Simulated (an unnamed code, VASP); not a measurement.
# Two plane-wave programs on ScPtC2N2

Contents of INCAR:

```
SYSTEM = ScPtC2N2
PREC     = Accurate       ! precision mode
ENCUT    = 520            ! plane-wave cutoff, eV
EDIFF    = 1E-7           ! SCF threshold, eV
ISMEAR   = 0              ! smearing method
SIGMA    = 0.1            ! smearing width, eV
LREAL    = .False.        ! projectors in reciprocal space
LASPH    = .True.         ! aspherical terms in the spheres
NELM     = 100            ! most SCF steps
ALGO     = Normal         ! electronic algorithm
ISIF     = 2              ! what is computed and relaxed
LWAVE    = .False.        ! write WAVECAR
LCHARG   = .False.        ! write CHGCAR
GGA      = PE             ! functional
NBANDS   = 28             ! bands
```

KPOINTS

```
regular mesh
0
Gamma
  6 6 2
  0 0 0
```

File POSCAR:

```
ScPtC2N2
1.0
    3.4839544800      0.0000000000      0.0000000000
   -1.4055006700      3.3500522600      0.0000000000
   -0.0809175400     -1.4629589700      8.9616538200
Sc Pt C N
1 1 2 2
Direct
    0.0000000000      0.0000000000      0.0000000000
    0.5000000000      0.5000000000      0.5000000000
    0.8055582300      0.8055582300      0.1944417700
    0.1944417700      0.1944417700      0.8055582300
    0.6930474100      0.6930474100      0.3069525900
    0.3069525900      0.3069525900      0.6930474100
```

Input for the unnamed code:

```yaml
crystal:
  lattice:
    - [3.48395448, 0.0, 0.0]
    - [-1.40550067, 3.35005226, 0.0]
    - [-0.08091754, -1.46295897, 8.96165382]
  atoms:
    - { symbol: Sc, position: [0.0, 0.0, 0.0] }
    - { symbol: Pt, position: [0.5, 0.5, 0.5] }
    - { symbol: C, position: [0.80555823, 0.80555823, 0.19444177] }
    - { symbol: C, position: [0.19444177, 0.19444177, 0.80555823] }
    - { symbol: "N", position: [0.69304741, 0.69304741, 0.30695259] }
    - { symbol: "N", position: [0.30695259, 0.30695259, 0.69304741] }
basis:
  ecutwfc: 420
kpoints:
  mp_grid: { grid: [6, 6, 2] }
hamiltonian:
  xc: pbe
scf:
  occupations: { method: gaussian, width: 0.1 }
  lower_state_search: "off"
output:
  forces: true
  stress: true
  eigenvalues: true
```

Alike in both runs: task single point; functional PBE; k mesh 6 × 6 × 2; occupations gaussian, width 0.1 eV; no spin polarisation.

```csv
,VASP,unnamed code
version,VASP 6.6.1,unnamed code
potentials or method,"VASP PAW PBE potentials, release 64 (Sc_sv, Pt, C, N)","scalar-relativistic, plane waves, PAW"
plane-wave cutoff (eV),520,420
valence electrons in the cell,39,47
```

The unnamed code gave:

- gap on the k mesh at the Fermi level (eV): none
- pressure (GPa): 2.2
- traceless stress, the component that is largest in VASP (GPa): 7.75
- rms of the force components (eV/Å): 1.275

**Question.** Estimate VASP's values.

**Answer.** gap on the k mesh at the Fermi level (eV): none; pressure (GPa): 2.6; traceless stress, the component that is largest in VASP (GPa): 8.37; rms of the force components (eV/Å): 1.348.

Atom by atom the forces differ by 0.155 eV/Å (rms over components). A gap of «none» marks a metal or a gap that the smearing closes. With one functional, cell and mesh, what is left measures potentials, basis and numerics. VASP's potentials hold 39 valence electrons a cell and the unnamed code's 47, so a difference there can come from the potentials and not from the codes.

Neither program's run includes spin-orbit coupling. Noted on VASP's run: the standard files for N, O and F lose accuracy on very short bonds.

Time and hardware:

- unnamed code: 6.8 s of wall time on 1 thread of an Arm Neoverse V1, started by `dft run input.yaml --threads 1 --pin off --max-ram 2560MiB --backend cpu --events-out ev --progress --plain --runs-dir out`.

Each time is that of a single run on a shared host, so it is rough. A time includes anything else that the run computed. The unnamed code was a development build.
